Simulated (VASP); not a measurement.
## ZnCu2SnSe4: single point with PBE

Crystal: ZnCu2SnSe4.

```
CELL_PARAMETERS angstrom
-2.84970 2.84970 5.69176
2.84970 -2.84970 5.69176
2.84970 2.84970 -5.69176
ATOMIC_POSITIONS crystal
Cu 0.00000 0.00000 0.00000
Cu 0.75000 0.25000 0.50000
Zn 0.25000 0.75000 0.50000
Sn 0.50000 0.50000 0.00000
Se 0.10333 0.62916 0.99234
Se 0.37084 0.36319 0.47417
Se 0.63681 0.11098 0.00766
Se 0.88902 0.89667 0.52583
```

| Quantity | Value |
| --- | --- |
| Program | VASP 6.6.1 |
| Task | single point |
| Functional | PBE |
| Potentials or basis | VASP PAW PBE potentials, release 64 (Cu, Zn, Sn_d, Se) |
| Cutoff | 600 eV |
| k mesh | 6 × 6 × 6 |
| Occupations | fermi-dirac, width 0.02 eV |
| Spin | non-collinear spin, zero start, spin-orbit coupling |
| Starting moments | [[0.0, 0.0, 0.0], [0.0, 0.0, 0.0], [0.0, 0.0, 0.0], [0.0, 0.0, 0.0], [0.0, 0.0, 0.0], [0.0, 0.0, 0.0], [0.0, 0.0, 0.0], [0.0, 0.0, 0.0]] μB |
| Dipole correction | no |
| Further INCAR settings | ALGO = Normal; EDIFF = 1e-06; NBANDS = 90 |

```yaml
Pressure: 2.4 GPa
Largest_force: 0.152 eV/Å
Net_moment: 0.00 μB per cell
Valence_electrons_inside_the_program's_atomic_spheres: Cu 9.97, 9.98; Zn 10.77; Sn 12.26; Se 3.86
```

Forces in eV/Å, atoms in the order of the input:
```
Cu   0.000  0.000  0.000
Cu   0.000  0.000  0.000
Zn   0.000  0.000  0.000
Sn   0.000  0.000  0.000
Se   0.056 -0.129 -0.059
Se  -0.129 -0.056  0.059
Se  -0.056  0.129 -0.059
Se   0.129  0.056  0.059
```

Moments on the atoms (μB; x, y, z):
```
Cu  0.00 0.00 0.00
Cu  0.00 0.00 0.00
Zn  0.00 0.00 0.00
Sn  0.00 0.00 0.00
Se  0.00 0.00 0.00
Se  0.00 0.00 0.00
Se  0.00 0.00 0.00
Se  0.00 0.00 0.00
```

Run time: 21 min on 4 MPI ranks on Intel(R) Xeon(R) Platinum 8559C (Emerald Rapids), on a shared host, peak memory 2.2 GiB a rank.
